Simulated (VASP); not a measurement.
# HfS2 in VASP: single point with PBEsol

Aim: the single point of HfS2 with PBEsol.

Program: VASP 6.6.1. These are calculated values, not measurements. Logs are shortened: lines on timing, memory, paths and dates and some standing lists are left out, and cuts for length are marked.

## Step 1: The cell of the first run

The cell holds a slab with vacuum, 3 atoms: a = 3.597 Å, b = 3.597 Å, c = 18.000 Å, α = 90.00°, β = 90.00°, γ = 120.00°.

## Step 2: Single point, PBEsol

The input, INCAR:

```
ALGO = Normal
EDIFF = 1E-6
ENCUT = 400
GGA = PS
GGA_COMPAT = False
ISIF = 2
ISMEAR = -1
LASPH = True
LCHARG = False
LREAL = False
LWAVE = False
NBANDS = 18
NELM = 120
NELMDL = -8
PREC = Accurate
SIGMA = 0.05
```

The input, KPOINTS:

```
k-points
0
Gamma
  9 9 1
```

The input, POSCAR:

```
HfS2
1.0
    3.5971520000      0.0000000000      0.0000000000
   -1.7985760000      3.1152250000      0.0000000000
    0.0000000000      0.0000000000     18.0000000000
Hf S
1 2
Direct
    0.0000000000      0.0000000000      0.5000000000
    0.3333330000      0.6666670000      0.5803150000
    0.6666670000      0.3333330000      0.4196850000
```

Potentials or basis: VASP PAW PBE potentials, release 64 (Hf_pv, S).

Started as:

```
> cat potpaw_PBE.64/Hf_pv/POTCAR potpaw_PBE.64/S/POTCAR > POTCAR
> mpirun -np 1 vasp_std > vasp.out
```

OUTCAR:

```text
EDIFF = 1E-6
   ENCUT = 400
   GGA = PS
   ISIF = 2
   ISMEAR = -1
   LASPH = True
   LREAL = False
   NELM = 120
   NELMDL = -8
   PREC = Accurate

 ion  position               nearest neighbor table
   1  0.000  0.000  0.500-   2 2.53   3 2.53   2 2.53   3 2.53   3 2.53   2 2.53
   2  0.333  0.667  0.580-   1 2.53   1 2.53   1 2.53
   3  0.667  0.333  0.420-   1 2.53   1 2.53   1 2.53

  LATTYP: Found a hexagonal cell.
 ALAT       =     3.5971520000
 C/A-ratio  =     5.0039586873

  Lattice vectors:

 A1 = (   3.5971520000,   0.0000000000,   0.0000000000)
 A2 = (  -1.7985760000,   3.1152250000,   0.0000000000)
 A3 = (   0.0000000000,   0.0000000000,  18.0000000000)

Analysis of symmetry for initial positions (statically):
=====================================================================
 Subroutine PRICEL returns:
 Original cell was already a primitive cell.

 Routine SETGRP: Setting up the symmetry group for a
 hexagonal supercell.

 Subroutine GETGRP returns: Found 12 space group operations
 (whereof 12 operations were pure point group operations)
 out of a pool of 24 trial point group operations.

The static configuration has the point symmetry D_3d.

Analysis of symmetry for dynamics (positions and initial velocities):
=====================================================================
 Subroutine PRICEL returns:
 Original cell was already a primitive cell.

 Routine SETGRP: Setting up the symmetry group for a
 hexagonal supercell.

 Subroutine GETGRP returns: Found 12 space group operations
 (whereof 12 operations were pure point group operations)
 out of a pool of 24 trial point group operations.

The dynamic configuration has the point symmetry D_3d.

 Subroutine INISYM returns: Found 12 space group operations
 (whereof 12 operations are pure point group operations),
 and found     1 'primitive' translations

----------------------------------------------------------------------------------------

                                     Primitive cell

  volume of cell :     201.7069

  direct lattice vectors                    reciprocal lattice vectors
     3.597152000  0.000000000  0.000000000     0.277997705  0.160502050  0.000000000
    -1.798576000  3.115225000  0.000000000     0.000000000  0.321004101  0.000000000
     0.000000000  0.000000000 18.000000000     0.000000000  0.000000000  0.055555556

  length of vectors
     3.597152000  3.597151989 18.000000000     0.321004100  0.321004101  0.055555556

  position of ions in fractional coordinates (direct lattice)
     0.000000000  0.000000000  0.500000000
     0.333333000  0.666667000  0.580315000
     0.666667000  0.333333000  0.419685000

  ion indices of the primitive-cell ions
   primitive index   ion index
                 1           1
                 2           2
                 3           3

----------------------------------------------------------------------------------------

 KPOINTS: k-points

Automatic generation of k-mesh.
 Grid dimensions read from file:
 generate k-points for:    9    9    1

 Generating k-lattice:

  Cartesian coordinates                     Fractional coordinates (reciprocal lattice)
     0.030888634  0.017833561  0.000000000     0.111111111  0.000000000  0.000000000
     0.000000000  0.035667122  0.000000000     0.000000000  0.111111111  0.000000000
     0.000000000  0.000000000  0.055555556     0.000000000  0.000000000  1.000000000

  Length of vectors
     0.035667122  0.035667122  0.055555556

  Shift w.r.t. Gamma in fractional coordinates (k-lattice)
     0.000000000  0.000000000  0.000000000

 Subroutine IBZKPT returns following result:
 ===========================================

 Found     12 irreducible k-points:

 Following reciprocal coordinates:
            Coordinates               Weight
  0.000000  0.000000  0.000000      1.000000
  0.111111 -0.000000  0.000000      6.000000
  0.222222 -0.000000  0.000000      6.000000
  0.333333  0.000000  0.000000      6.000000
  0.444444 -0.000000  0.000000      6.000000
  0.111111  0.111111  0.000000      6.000000
  0.222222  0.111111  0.000000     12.000000
  0.333333  0.111111  0.000000     12.000000
  0.444444  0.111111  0.000000      6.000000
  0.222222  0.222222  0.000000      6.000000
  0.333333  0.222222  0.000000     12.000000
  0.333333  0.333333  0.000000      2.000000
   k-points           NKPTS =     12   k-points in BZ     NKDIM =     12   number of bands    NBANDS=     18
   number of dos      NEDOS =    301   number of ions     NIONS =      3
   total plane-waves  NPLWV =  69120
   dimension x,y,z NGX =    24 NGY =   24 NGZ =  120
   dimension x,y,z NGXF=    48 NGYF=   48 NGZF=  240
   ions per type =               1   2
   NGX,Y,Z   is equivalent  to a cutoff of  11.09, 11.09, 11.08 a.u.
   NGXF,Y,Z  is equivalent  to a cutoff of  22.18, 22.18, 22.17 a.u.
 SYSTEM =  unknown system
   PREC   = accura    normal or accurate (medium, high low for compatibility)
   ISTART =      0    job   : 0-new  1-cont  2-samecut
   ICHARG =      2    charge: 1-file 2-atom 10-const
   ISPIN  =      1    spin polarized calculation?
   LNONCOLLINEAR =      F non collinear calculations
   LSORBIT =      F    spin-orbit coupling
   LASPH  =      T    aspherical Exc in radial PAW
   ENCUT  =  400.0 eV  29.40 Ry    5.42 a.u.   5.87  5.87 29.35*2*pi/ulx,y,z
   NELM   =    120;   NELMIN=  2; NELMDL= -8     # of ELM steps
   EDIFF  = 0.1E-05   stopping-criterion for ELM
   LREAL  =      F    real-space projection
   EDIFFG = 0.1E-04   stopping-criterion for IOM
   NSW    =      0    number of steps for IOM
   IBRION =     -1    ionic relax: 0-MD 1-quasi-New 2-CG
   NFREE  =      0    steps in history (QN), initial steepest desc. (CG)
   ISIF   =      2    stress and relaxation
   ISYM   =      2    0-nonsym 1-usesym 2-fastsym
   POTIM  = 0.5000    time-step for ionic-motion
   TEBEG  =    0.0;   TEEND  =   0.0 temperature during run
   PSTRESS=    0.0 pullay stress
   NELECT =      22.0000    total number of electrons
   NUPDOWN=      -1.0000    fix difference up-down
   EMIN   =  10.00;   EMAX   =-10.00  energy-range for DOS
   EFERMI =   0.00;   METHOD = LEGACY
   ISMEAR =    -1;   SIGMA  =   0.05  broadening in eV -4-tet -1-fermi 0-gaus
   EFERMI_NEDOS =   21; number of points for ismear=-14 and -15
   IALGO  =     38    algorithm
   IMIX   =      4    mixing-type and parameters
     AMIX     =   0.40;   BMIX     =  1.00
     AMIX_MAG =   1.60;   BMIX_MAG =  1.00
  volume/ion in A,a.u.               =      67.24       453.73
  Fermi-wavevector in a.u.,A,eV,Ry     =   0.782184  1.478113  8.324201  0.611812
  Thomas-Fermi vector in A             =   1.885855
   LORBIT       =      0    0 simple, 1 ext, 2 COOP (PROOUT), +10 PAW based schemes
   GGA     = PS    functional components
   LHFCALC =     F    Hartree Fock is set to
   AEXX    =    0.0000 exact exchange contribution
   IVDW    =     0    specifies the selected vdW correction
   LEPSILON=     F    determine dielectric tensor
   LRPA    =     F    only Hartree local field effects (RPA)
 non-spin polarized calculation
  energy-cutoff  :      400.00
  volume of cell :      201.71
 maximum number of plane-waves:      3696
 NGX is ok and might be reduce to    24
   NGX = 11   NGY = 11   NGZ = 59

 number of electron      21.9999999 magnetization

 Free energy of the ion-electron system (eV)
  ---------------------------------------------------
  ext. energy  EPLUGINS =         0.00000000
  ---------------------------------------------------
  free energy    TOTEN  =       -24.02862936 eV

  energy without entropy =      -24.02862816  energy(sigma->0) =      -24.02862876

 E-fermi :  -2.6313     XC(G=0):  -3.7032

 val. band max:       -3.1736592124   @ k =   0.0000   0.0000   0.0000
 cond. band min:      -2.0322623084   @ k =   0.4444  -0.0000   0.0000
 fundamental gap:      1.1413969040
 Fermi energy:        -2.6312713114

 k-point     1 :       0.0000    0.0000    0.0000
  band No.  band energies     occupation
      1     -33.7441      2.00000
      2     -33.6228      2.00000
      3     -33.6228      2.00000
      4     -16.1377      2.00000
      5     -14.6758      2.00000
      6      -7.4211      2.00000
[... 10 lines left out ...]
     17       2.5961      0.00000
     18       2.7666      0.00000

 k-point     2 :       0.1111   -0.0000    0.0000
  band No.  band energies     occupation
      1     -33.7391      2.00000
      2     -33.6487      2.00000
      3     -33.6286      2.00000
      4     -15.9883      2.00000
      5     -14.6846      2.00000
      6      -7.2578      2.00000
[... 10 lines left out ...]
     17       2.5891      0.00000
     18       3.1400      0.00000

 k-point     3 :       0.2222   -0.0000    0.0000
  band No.  band energies     occupation
      1     -33.7270      2.00000
      2     -33.7129      2.00000
      3     -33.6432      2.00000
      4     -15.5916      2.00000
      5     -14.7018      2.00000
      6      -6.9133      2.00000
[... 10 lines left out ...]
     17       3.4088      0.00000
     18       3.8097      0.00000

 k-point     4 :       0.3333    0.0000    0.0000
  band No.  band energies     occupation
      1     -33.7865      2.00000
      2     -33.7115      2.00000
      3     -33.6598      2.00000
      4     -15.1390      2.00000
      5     -14.6644      2.00000
      6      -7.3334      2.00000
[... 123 lines left out ...]
      4     -14.8660      2.00000
      5     -14.7072      2.00000
      6      -7.1394      2.00000
[... 10 lines left out ...]
     17       4.6357      0.00000
     18       5.0011      0.00000

 k-point    11 :       0.3333    0.2222    0.0000
  band No.  band energies     occupation
      1     -33.8054      2.00000
      2     -33.7246      2.00000
      3     -33.6979      2.00000
      4     -14.7343      2.00000
      5     -14.5482      2.00000
      6      -7.4728      2.00000
[... 10 lines left out ...]
     17       4.5917      0.00000
     18       4.9132      0.00000

 k-point    12 :       0.3333    0.3333    0.0000
  band No.  band energies     occupation
      1     -33.7727      2.00000
      2     -33.7727      2.00000
      3     -33.6956      2.00000
      4     -14.5916      2.00000
      5     -14.5916      2.00000
      6      -7.0369      2.00000
[... 10 lines left out ...]
     17       4.8155      0.00000
     18       5.9615      0.00000

------------------------ aborting loop because EDIFF is reached ----------------------------------------

  FORCE on cell =-STRESS in cart. coord.  units (eV):
  Direction    XX          YY          ZZ          XY          YZ          ZX
  --------------------------------------------------------------------------------------
  -------------------------------------------------------------------------------------
  Total       -0.1976175     -0.1976175     -0.1709649      0.0000000      0.0000000     -0.0000000
  in kB       -1.5696946     -1.5696946     -1.3579910      0.0000000      0.0000000     -0.0000000
  external PRESSURE =      -1.4991267 kB  Pullay stress =       0.0000000 kB

 VOLUME and BASIS-vectors are now :
 -----------------------------------------------------------------------------
  energy-cutoff  :      400.00
  volume of cell :      201.71
      direct lattice vectors                 reciprocal lattice vectors
     3.597152000  0.000000000  0.000000000     0.277997705  0.160502050  0.000000000
    -1.798576000  3.115225000  0.000000000     0.000000000  0.321004101  0.000000000
     0.000000000  0.000000000 18.000000000     0.000000000  0.000000000  0.055555556

 POSITION                                       TOTAL-FORCE (eV/Angst)
 -----------------------------------------------------------------------------------
      0.00000      0.00000      9.00000        -0.000000      0.000000      0.000000
     -0.00000      2.07682     10.44567         0.000000     -0.000000     -0.050657
      1.79858      1.03841      7.55433        -0.000000      0.000000      0.050657
 -----------------------------------------------------------------------------------
    total drift:                               -0.000000     -0.000000      0.000000

  FREE ENERGIE OF THE ION-ELECTRON SYSTEM (eV)
  ---------------------------------------------------
  free  energy   TOTEN  =       -24.0286293587 eV

  energy  without entropy=      -24.0286281559  energy(sigma->0) =      -24.02862876
```

Wall time 44 s (1 thread of Intel Xeon (Emerald Rapids), shared host); peak memory 0.23 GiB.

Results:

```yaml
Free_energy: -24.0286 eV
Largest_force: 0.051 eV/Å
Band_gap_on_the_k_mesh: 1.14 eV (least direct gap 1.99 eV)
```

Forces on the atoms (eV/Å):
```
Hf   0.000  0.000  0.000
S    0.000  0.000 -0.051
S    0.000  0.000  0.051
```

Levels at points of the mesh, in eV from the valence-band top:
```csv
k point,band 7,band 8,band 9,band 10,band 11,band 12,band 13,band 14,band 15,band 16
"(0.00, 0.00, 0.00)",-2.68,-2.68,-0.98,0.00,0.00,1.99,1.99,2.72,5.34,5.77
```

Caveat: there is no dipole correction, which matters where the two faces differ; the PAW data sets were made with another functional, which shifts forces and pressure a little; spin-orbit coupling is left out, which moves the levels of the heavy elements.
